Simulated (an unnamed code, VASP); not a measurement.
**Si in VASP and in the unnamed code**

INCAR

```
PREC = Accurate ; ENCUT = 500
EDIFF = 1E-7 ; ISMEAR = 0
SIGMA = 0.01 ; LREAL = F
LASPH = T ; NELM = 120
ALGO = Normal ; ISIF = 3
LWAVE = F ; LCHARG = F
IBRION = 2 ; NSW = 100
EDIFFG = -0.002 ; GGA_COMPAT = F
NELMIN = 4
```

KPOINTS

```
Automatic mesh
0
Gamma
  8 8 8
```

POSCAR

```
Si
1.0
   -3.3254442900      3.3254442900      1.9223856600
    3.3254442900     -3.3254442900      1.9223856600
    3.3254442900      3.3254442900     -1.9223856600
Si
4
Direct
    0.1788010600      0.1788010600      0.3576021200
    0.8211989400      0.8211989400      0.6423978800
    0.1788010600      0.8211989400      0.0000000000
    0.8211989400      0.1788010600      0.0000000000
```

Input for the unnamed code:

```yaml
crystal:
  lattice:
    - [-3.32544429, 3.32544429, 1.92238566]
    - [3.32544429, -3.32544429, 1.92238566]
    - [3.32544429, 3.32544429, -1.92238566]
  atoms:
    - { symbol: Si, position: [0.17880106, 0.17880106, 0.35760212] }
    - { symbol: Si, position: [0.82119894, 0.82119894, 0.64239788] }
    - { symbol: Si, position: [0.17880106, 0.82119894, 0.0] }
    - { symbol: Si, position: [0.82119894, 0.17880106, 0.0] }
basis:
  ecutwfc: 420
kpoints:
  mp_grid: { grid: [8, 8, 8] }
hamiltonian:
  xc: lda
  pseudopotentials: { kind: paw, paw: { folder: soft_1 } }
scf:
  occupations: { method: gaussian, width: 0.01 }
output:
  forces: true
  stress: true
  eigenvalues: true
  write_density: true
  write_potential: true
  elf: true
  volumetric_format: npy
relax:
  adjacent_minimum: "off"
  f_tol: 0.002
  max_steps: 80
  cell: { stress_tol: 0.02 }
```

Alike in both runs: task relaxation of cell and atoms; functional LDA; k mesh 8 × 8 × 8; occupations gaussian, width 0.01 eV; no spin polarisation.

|  | VASP | unnamed code |
| --- | --- | --- |
| version | VASP 6.6.1 | unnamed code |
| potentials or method | VASP PAW LDA potentials, release 64 (Si) | scalar-relativistic, plane waves, PAW |
| plane-wave cutoff (eV) | 500 | 420 |
| valence electrons in the cell | 16 | 16 |

The unnamed code gave:

```
gap on the k mesh at the Fermi level, each at its own relaxed structure (eV)  : 0.15
relaxed volume (Å³/atom)                                                      : 20.80
relaxed length of the cell vector where the two differ most in proportion (Å) : 5.044
```

Estimate VASP's values.

gap on the k mesh at the Fermi level, each at its own relaxed structure (eV): 0.15; relaxed volume (Å³/atom): 20.82; relaxed length of the cell vector where the two differ most in proportion (Å): 5.046.

The unnamed code warns that its potentials were made for another functional, while VASP's fit it. LDA's correlation is that of Perdew and Zunger in VASP and of Perdew and Wang (1992) in the unnamed code.

Cost of the runs:

|  | VASP | unnamed code |
| --- | --- | --- |
| wall time | not given | 75 s |
| run on | 1 core | 2 threads |
| processor | Intel Xeon 8259CL | Intel Xeon at 2.6 GHz (Ice Lake) |
| launch command | `mpirun -np 1 vasp_std > vasp.out` | `dft run input.yaml --threads 2 --pin off --max-ram 6144MiB --backend cpu --events-out ev --progress --plain --runs-dir out` |

Each time is that of a single run on a host shared with other jobs, which can slow it. The unnamed code's time covers its whole relaxation, of 6 steps. The unnamed code was a development build.
